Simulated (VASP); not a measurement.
# SrAs2Ru2 (I4/mmm) in VASP: single point with LDA

Aim: the single point of SrAs2Ru2 with LDA.

All numbers are computed with VASP 6.6.1; they aren't measurements. Logs are shortened: lines on timing, memory, paths and dates and some standing lists are left out, and cuts for length are marked.

## 1. The cell of the first run

It takes space group I4/mmm (No. 139, tetragonal). Conventional cell: a = 4.142 Å, b = 4.142 Å, c = 10.757 Å, α = 90.00°, β = 90.00°, γ = 90.00°. Sr (site symmetry 4/mmm) has 10 As at 3.28 to 3.89 Å and 8 Ru at 3.39 Å and 4 Sr at 4.14 Å within 4.3 Å. As (site symmetry 4mm) has 4 Ru at 2.40 Å and 1 As at 2.97 Å and 4 Sr at 3.28 Å within 3.3 Å. Ru (site symmetry -4m2) has 4 As at 2.40 Å and 4 Ru at 2.93 Å within 3.2 Å.

## 2. Single point, LDA

POSCAR

```
SrAs2Ru2
1.0
   -2.0711264149      2.0711264149      5.3782548481
    2.0711264149     -2.0711264149      5.3782548481
    2.0711264149      2.0711264149     -5.3782548481
Sr As Ru
1 2 2
Direct
    0.0000000000      0.0000000000      0.0000000000
    0.6381214084      0.6381214084      0.0000000000
    0.3618785916      0.3618785916      0.0000000000
    0.2500000000      0.7500000000      0.5000000000
    0.7500000000      0.2500000000      0.5000000000
```

INCAR.step1

```
SYSTEM = SrAs2Ru2
ALGO = Normal
EDIFF = 1E-6
ENCUT = 400
GGA_COMPAT = .FALSE.
ISIF = 2
ISMEAR = 0
LASPH = .TRUE.
LCHARG = .TRUE.
LMAXMIX = 4
LORBIT = 11
LREAL = .FALSE.
LWAVE = .FALSE.
NBANDS = 32
NEDOS = 2001
NELM = 120
PREC = Accurate
SIGMA = 0.1
```

KPOINTS.step1

```
k-points
0
G
  12 12 12
  0 0 0
```

INCAR.step2

```
SYSTEM = SrAs2Ru2
ALGO = Normal
EDIFF = 1E-6
ENCUT = 400
GGA_COMPAT = .FALSE.
ICHARG = 11
ISIF = 2
ISMEAR = -5
LASPH = .TRUE.
LCHARG = .FALSE.
LMAXMIX = 4
LORBIT = 11
LREAL = .FALSE.
LWAVE = .FALSE.
NEDOS = 2001
NELM = 120
PREC = Accurate
SIGMA = 0.1
```

KPOINTS.step2

```
k-points
0
G
  18 18 18
  0 0 0
```

Potentials or basis: VASP PAW LDA potentials, release 64 (Sr_sv, As, Ru_pv).

Launch:

```bash
$ cat potpaw_LDA.64/Sr_sv/POTCAR potpaw_LDA.64/As/POTCAR potpaw_LDA.64/Ru_pv/POTCAR > POTCAR
$ cp INCAR.step1 INCAR
$ cp KPOINTS.step1 KPOINTS
$ mpirun -np 1 vasp_std > vasp.out
$ cp INCAR.step2 INCAR
$ cp KPOINTS.step2 KPOINTS
$ mpirun -np 1 vasp_std > vasp.out
```

OUTCAR:

```text
SYSTEM = SrAs2Ru2
   EDIFF = 1E-6
   ENCUT = 400
   ICHARG = 11
   ISIF = 2
   ISMEAR = -5
   LASPH = .TRUE.
   LORBIT = 11
   LREAL = .FALSE.
   NELM = 120
   PREC = Accurate

 ion  position               nearest neighbor table
   1  0.000  0.000  0.000-   2 3.28   3 3.28   2 3.28   3 3.28   2 3.28   3 3.28   3 3.28   2 3.28
                             4 3.39   4 3.39   5 3.39   5 3.39   5 3.39   4 3.39   4 3.39   5 3.39
   2  0.638  0.638  0.000-   4 2.40   5 2.40   4 2.40   5 2.40   1 3.28   1 3.28   1 3.28   1 3.28
                             1 3.89
   3  0.362  0.362  0.000-   4 2.40   5 2.40   4 2.40   5 2.40   1 3.28   1 3.28   1 3.28   1 3.28
                             1 3.89
   4  0.250  0.750  0.500-   3 2.40   2 2.40   3 2.40   2 2.40   5 2.93   5 2.93   5 2.93   5 2.93
                             1 3.39   1 3.39   1 3.39   1 3.39
   5  0.750  0.250  0.500-   3 2.40   2 2.40   3 2.40   2 2.40   4 2.93   4 2.93   4 2.93   4 2.93
                             1 3.39   1 3.39   1 3.39   1 3.39

  LATTYP: Found a body centered tetragonal cell.
 ALAT       =     4.1422528298
 C/A-ratio  =     2.5967776807

  Lattice vectors:

 A1 = (  -2.0711264149,   2.0711264149,   5.3782548481)
 A2 = (   2.0711264149,  -2.0711264149,   5.3782548481)
 A3 = (   2.0711264149,   2.0711264149,  -5.3782548481)

Analysis of symmetry for initial positions (statically):
=====================================================================
 Subroutine PRICEL returns:
 Original cell was already a primitive cell.

 Routine SETGRP: Setting up the symmetry group for a
 body centered tetragonal supercell.

 Subroutine GETGRP returns: Found 16 space group operations
 (whereof 16 operations were pure point group operations)
 out of a pool of 16 trial point group operations.

The static configuration has the point symmetry D_4h.

Analysis of symmetry for dynamics (positions and initial velocities):
=====================================================================
 Subroutine PRICEL returns:
 Original cell was already a primitive cell.

 Routine SETGRP: Setting up the symmetry group for a
 body centered tetragonal supercell.

 Subroutine GETGRP returns: Found 16 space group operations
 (whereof 16 operations were pure point group operations)
 out of a pool of 16 trial point group operations.

The dynamic configuration has the point symmetry D_4h.

 Subroutine INISYM returns: Found 16 space group operations
 (whereof 16 operations are pure point group operations),
 and found     1 'primitive' translations

----------------------------------------------------------------------------------------

                                     Primitive cell

  volume of cell :      92.2815

  direct lattice vectors                    reciprocal lattice vectors
    -2.071126415  2.071126415  5.378254848     0.000000000  0.241414525  0.092966959
     2.071126415 -2.071126415  5.378254848     0.241414525  0.000000000  0.092966959
     2.071126415  2.071126415 -5.378254848     0.241414525  0.241414525  0.000000000

  length of vectors
     6.124112545  6.124112545  6.124112545     0.258696402  0.258696402  0.341411696

  position of ions in fractional coordinates (direct lattice)
     0.000000000  0.000000000  0.000000000
     0.638121408  0.638121408  0.000000000
     0.361878592  0.361878592  0.000000000
     0.250000000  0.750000000  0.500000000
     0.750000000  0.250000000  0.500000000

  ion indices of the primitive-cell ions
   primitive index   ion index
                 1           1
                 2           2
                 3           3
                 4           4
                 5           5

----------------------------------------------------------------------------------------

 KPOINTS: k-points

Automatic generation of k-mesh.
 Grid dimensions read from file:
 generate k-points for:   18   18   18

 Generating k-lattice:

  Cartesian coordinates                     Fractional coordinates (reciprocal lattice)
     0.000000000  0.013411918  0.005164831     0.055555556  0.000000000 -0.000000000
     0.013411918  0.000000000  0.005164831     0.000000000  0.055555556 -0.000000000
     0.013411918  0.013411918  0.000000000     0.000000000  0.000000000  0.055555556

  Length of vectors
     0.014372022  0.014372022  0.018967316

  Shift w.r.t. Gamma in fractional coordinates (k-lattice)
     0.000000000  0.000000000  0.000000000

 TETIRR: Found   7414 inequivalent tetrahedra from    34992

 Subroutine IBZKPT returns following result:
 ===========================================

 Found    480 irreducible k-points:

 Following reciprocal coordinates:
            Coordinates               Weight
  0.000000  0.000000  0.000000      1.000000
  0.055556 -0.000000  0.000000      8.000000
  0.111111 -0.000000  0.000000      8.000000
  0.166667 -0.000000  0.000000      8.000000
  0.222222 -0.000000  0.000000      8.000000
  0.277778  0.000000  0.000000      8.000000
[... 16 lines left out ...]
 -0.277778  0.055556  0.000000     16.000000
 -0.222222  0.055556 -0.000000     16.000000
 [... further k-points ...]
   k-points           NKPTS =    480   k-points in BZ     NKDIM =    480   number of bands    NBANDS=     28
   number of dos      NEDOS =   2001   number of ions     NIONS =      5
   total plane-waves  NPLWV =  64000
   dimension x,y,z NGX =    40 NGY =   40 NGZ =   40
   dimension x,y,z NGXF=    80 NGYF=   80 NGZF=   80
   ions per type =               1   2   2
   NGX,Y,Z   is equivalent  to a cutoff of  10.86, 10.86, 10.86 a.u.
   NGXF,Y,Z  is equivalent  to a cutoff of  21.72, 21.72, 21.72 a.u.
 SYSTEM =  SrAs2Ru2
   PREC   = accura    normal or accurate (medium, high low for compatibility)
   ISTART =      0    job   : 0-new  1-cont  2-samecut
   ICHARG =     11    charge: 1-file 2-atom 10-const
   ISPIN  =      1    spin polarized calculation?
   LNONCOLLINEAR =      F non collinear calculations
   LSORBIT =      F    spin-orbit coupling
   LASPH  =      T    aspherical Exc in radial PAW
   ENCUT  =  400.0 eV  29.40 Ry    5.42 a.u.   9.99  9.99  9.99*2*pi/ulx,y,z
   NELM   =    120;   NELMIN=  2; NELMDL=  0     # of ELM steps
   EDIFF  = 0.1E-05   stopping-criterion for ELM
   LREAL  =      F    real-space projection
   EDIFFG = 0.1E-04   stopping-criterion for IOM
   NSW    =      0    number of steps for IOM
   IBRION =     -1    ionic relax: 0-MD 1-quasi-New 2-CG
   NFREE  =      0    steps in history (QN), initial steepest desc. (CG)
   ISIF   =      2    stress and relaxation
   ISYM   =      2    0-nonsym 1-usesym 2-fastsym
   POTIM  = 0.5000    time-step for ionic-motion
   TEBEG  =    0.0;   TEEND  =   0.0 temperature during run
   PSTRESS=    0.0 pullay stress
   NELECT =      48.0000    total number of electrons
   NUPDOWN=      -1.0000    fix difference up-down
   EMIN   =  10.00;   EMAX   =-10.00  energy-range for DOS
   EFERMI =   0.00;   METHOD = LEGACY
   ISMEAR =    -5;   SIGMA  =   0.10  broadening in eV -4-tet -1-fermi 0-gaus
   EFERMI_NEDOS =   21; number of points for ismear=-14 and -15
   IALGO  =     38    algorithm
   IMIX   =      4    mixing-type and parameters
     AMIX     =   0.40;   BMIX     =  1.00
     AMIX_MAG =   1.60;   BMIX_MAG =  1.00
  volume/ion in A,a.u.               =      18.46       124.55
  Fermi-wavevector in a.u.,A,eV,Ry     =   1.316589  2.487993 23.584446  1.733408
  Thomas-Fermi vector in A             =   2.446691
   LORBIT       =     11    0 simple, 1 ext, 2 COOP (PROOUT), +10 PAW based schemes
   GGA     = CA    functional components
   LHFCALC =     F    Hartree Fock is set to
   AEXX    =    0.0000 exact exchange contribution
   IVDW    =     0    specifies the selected vdW correction
   LEPSILON=     F    determine dielectric tensor
   LRPA    =     F    only Hartree local field effects (RPA)
 non-spin polarized calculation
 Fermi weights with tetrahedron method with Bloechl corrections
  energy-cutoff  :      400.00
  volume of cell :       92.28
 maximum number of plane-waves:      1710

 number of electron      48.0000001 magnetization

 Free energy of the ion-electron system (eV)
  ---------------------------------------------------
  ext. energy  EPLUGINS =         0.00000000
  ---------------------------------------------------
  free energy    TOTEN  =       -37.52647098 eV

  energy without entropy =      -37.52647098  energy(sigma->0) =      -37.52647098

 E-fermi :   7.6675     XC(G=0): -11.5655

 val. band max:        7.6907252258   @ k =  -0.4444  -0.4444   0.0556
 cond. band min:       7.6286441862   @ k =   0.4444   0.4444  -0.0000
 fundamental gap:     -0.0620810396
 Fermi energy:         7.6674501935

 k-point     1 :       0.0000    0.0000    0.0000
  band No.  band energies     occupation
      1     -34.8455      2.00000
      2     -34.8455      2.00000
      3     -34.6131      2.00000
      4     -34.6131      2.00000
      5     -34.5486      2.00000
      6     -34.4857      2.00000
[... 20 lines left out ...]
     27       9.9291      0.00000
     28      10.2522      0.00000

 k-point     2 :       0.0556   -0.0000    0.0000
  band No.  band energies     occupation
      1     -34.8440      2.00000
      2     -34.8437      2.00000
      3     -34.6149      2.00000
      4     -34.6148      2.00000
      5     -34.5481      2.00000
      6     -34.4862      2.00000
[... 20 lines left out ...]
     27       9.8994      0.00000
     28      10.1786      0.00000

 k-point     3 :       0.1111   -0.0000    0.0000
  band No.  band energies     occupation
      1     -34.8394      2.00000
      2     -34.8384      2.00000
      3     -34.6210      2.00000
      4     -34.6200      2.00000
      5     -34.5467      2.00000
      6     -34.4877      2.00000
[... 20 lines left out ...]
     27       9.9270      0.00000
     28       9.9783      0.00000

 k-point     4 :       0.1667   -0.0000    0.0000
  band No.  band energies     occupation
      1     -34.8321      2.00000
      2     -34.8300      2.00000
      3     -34.6310      2.00000
      4     -34.6286      2.00000
      5     -34.5443      2.00000
      6     -34.4900      2.00000
[... 20 lines left out ...]
     27       9.7775      0.00000
     28      10.0714      0.00000

 k-point     5 :       0.2222   -0.0000    0.0000
  band No.  band energies     occupation
      1     -34.8220      2.00000
      2     -34.8185      2.00000
      3     -34.6441      2.00000
      4     -34.6403      2.00000
      5     -34.5410      2.00000
      6     -34.4931      2.00000
[... 20 lines left out ...]
     27       9.6607      0.00000
     28      10.3271      0.00000

 k-point     6 :       0.2778    0.0000    0.0000
  band No.  band energies     occupation
      1     -34.8096      2.00000
      2     -34.8044      2.00000
      3     -34.6601      2.00000
      4     -34.6547      2.00000
      5     -34.5372      2.00000
      6     -34.4969      2.00000
[... 463 lines left out ...]
      5     -34.5275      2.00000
      6     -34.5064      2.00000
[... 20 lines left out ...]
     27       9.9092      0.00000
     28      10.4607      0.00000

 k-point    22 :      -0.3333    0.0556    0.0000
  band No.  band energies     occupation
      1     -34.8131      2.00000
      2     -34.7677      2.00000
      3     -34.6989      2.00000
      4     -34.6529      2.00000
      5     -34.5325      2.00000
      6     -34.5015      2.00000
[... 20 lines left out ...]
     27       9.6798      0.00000
     28      10.8900      0.00000

 k-point    23 :      -0.2778    0.0556    0.0000
  band No.  band energies     occupation
      1     -34.8259      2.00000
      2     -34.7860      2.00000
      3     -34.6790      2.00000
      4     -34.6384      2.00000
      5     -34.5369      2.00000
      6     -34.4972      2.00000
[... 20 lines left out ...]
     27       9.4894      0.00000
     28      10.7753      0.00000

 k-point    24 :      -0.2222    0.0556   -0.0000
  band No.  band energies     occupation
      1     -34.8356      2.00000
      2     -34.8024      2.00000
      3     -34.6607      2.00000
      4     -34.6267      2.00000
      5     -34.5407      2.00000
      6     -34.4934      2.00000
[... 20 lines left out ...]
     27       9.4163      0.00000
     28      10.4862      0.00000

 [... further k-points ...]

------------------------ aborting loop because EDIFF is reached ----------------------------------------

  FORCE on cell =-STRESS in cart. coord.  units (eV):
  Direction    XX          YY          ZZ          XY          YZ          ZX
  --------------------------------------------------------------------------------------
  -------------------------------------------------------------------------------------
  Total        0.3554949      0.3554949      0.1141700      0.0000000     -0.0000000     -0.0000000
  in kB        6.1720493      6.1720493      1.9822024      0.0000000     -0.0000000     -0.0000000
  external PRESSURE =       4.7754337 kB  Pullay stress =       0.0000000 kB

 VOLUME and BASIS-vectors are now :
 -----------------------------------------------------------------------------
  energy-cutoff  :      400.00
  volume of cell :       92.28
      direct lattice vectors                 reciprocal lattice vectors
    -2.071126415  2.071126415  5.378254848     0.000000000  0.241414525  0.092966959
     2.071126415 -2.071126415  5.378254848     0.241414525  0.000000000  0.092966959
     2.071126415  2.071126415 -5.378254848     0.241414525  0.241414525  0.000000000

 POSITION                                       TOTAL-FORCE (eV/Angst)
 -----------------------------------------------------------------------------------
      0.00000      0.00000      0.00000        -0.000000     -0.000000     -0.000000
      0.00000      0.00000      6.86396         0.000000      0.000000     -0.067917
      0.00000      0.00000      3.89255         0.000000      0.000000      0.067917
      2.07113      0.00000      2.68913        -0.000000     -0.000000     -0.000000
      0.00000      2.07113      2.68913        -0.000000     -0.000000     -0.000000
 -----------------------------------------------------------------------------------
    total drift:                                0.000000     -0.000000     -0.000000

  FREE ENERGIE OF THE ION-ELECTRON SYSTEM (eV)
  ---------------------------------------------------
  free  energy   TOTEN  =       -37.5264709797 eV

  energy  without entropy=      -37.5264709797  energy(sigma->0) =      -37.52647098

 total charge

# of ion       s       p       d       tot
------------------------------------------
    1        2.014   5.767   0.262   8.044
    2        1.215   1.560   0.118   2.893
    3        1.215   1.560   0.118   2.893
    4        0.322   6.258   6.257  12.836
    5        0.322   6.258   6.257  12.836
--------------------------------------------------
tot          5.090  21.402  13.011  39.502
```

Wall time 29 min (1 thread of Intel Xeon 8259CL, shared host); peak memory 0.88 GiB.

Results:

```
Valence electrons inside the program's atomic spheres : Sr 8.04; As 2.89; Ru 12.84
```

Levels at points of the mesh, in eV from the Fermi level:
| k point | band 20 | band 21 | band 22 | band 23 | band 24 | band 25 | band 26 | band 27 | band 28 |
| --- | --- | --- | --- | --- | --- | --- | --- | --- | --- |
| (0.00, 0.00, 0.00) | -1.30 | -1.13 | -0.42 | -0.41 | -0.41 | 0.60 | 1.00 | 2.26 | 2.58 |
| (0.50, 0.00, 0.00) | -2.33 | -2.14 | -2.09 | -1.48 | -0.94 | 0.92 | 1.58 | 2.04 | 2.86 |
| (0.50, 0.50, 0.00) | -2.65 | -2.51 | -1.01 | -0.93 | -0.87 | -0.85 | -0.06 | 1.17 | 1.35 |
| (0.50, 0.50, 0.50) | -2.07 | -0.41 | -0.04 | -0.04 | 0.21 | 1.00 | 1.05 | 2.36 | 3.41 |
